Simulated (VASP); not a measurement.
**NiO: electric field gradients with LDA**

The system is NiO.

```xyz
2
Lattice="-0.0418 2.0704 2.0704 2.0704 -0.0418 2.0704 2.0704 2.0704 -0.0418" Properties=species:S:1:pos:R:3 pbc="T T T"
Ni    0.0000    0.0000    0.0000
O     2.0495    2.0495    2.0495
```

This cell differs from its parent crystal: equal xy, yz and zx shear strains of -2 %.

```json
{
  "Program": "VASP 6.6.1",
  "Task": "electric field gradients",
  "Functional": "LDA",
  "Potentials or basis": "VASP PAW LDA potentials, release 64 (Ni, O)",
  "Cutoff": "520 eV",
  "k mesh": "17 × 17 × 17",
  "Occupations": "fermi-dirac, width 0.03 eV",
  "Spin": "collinear spin, ferromagnetic start",
  "Starting moments": "[1.5, 0.0] μB",
  "Dipole correction": "no",
  "Further INCAR settings": "ALGO = Normal; EDIFF = 1e-08; NBANDS = 19"
}
```

```json
{
  "Pressure": "-21.0 GPa",
  "Band gap on the k mesh": "zero (filled and empty bands overlap)",
  "Net moment": "0.00 μB per cell",
  "Largest electric field gradient by atom": "Ni -4.4; O -7.2 V/Å²",
  "Valence electrons inside the program's atomic spheres": "Ni 9.07; O 4.89"
}
```

Stress tensor (GPa, compression positive):
```
-21.02   0.94   0.94
  0.94 -21.02   0.94
  0.94   0.94 -21.02
```

Levels at points of the mesh, in eV from the Fermi level:
Spin up:
```
           k point  band 6  band 7  band 8  band 9  band 10  band 11
(0.00, 0.00, 0.00)   -1.81   -1.68   -1.58   -1.58     1.71    17.76
```
Spin down:
| k point | band 6 | band 7 | band 8 | band 9 | band 10 | band 11 |
| --- | --- | --- | --- | --- | --- | --- |
| (0.00, 0.00, 0.00) | -1.81 | -1.68 | -1.58 | -1.58 | 1.71 | 17.76 |

Electric field gradients, principal values (V/Å²):
```
atom  least  middle  greatest (by size)
1 Ni  2.192   2.192              -4.383
 2 O  3.613   3.613              -7.227
```

Run time: 11 min on 1 thread of Intel Xeon 8259CL, on a shared host, peak memory 0.36 GiB.

Caveat: the cell differs from its parent crystal (equal xy, yz and zx shear strains of -2 %); the cell stands under tension; the moments typed at the start vanished in this run; without QUAD_EFG the Cq values of the log hold for a quadrupole moment of 1 mb, not for the nuclei; semilocal functionals often make such compounds metallic where correlation or magnetic order opens a gap, which also shifts bond lengths.
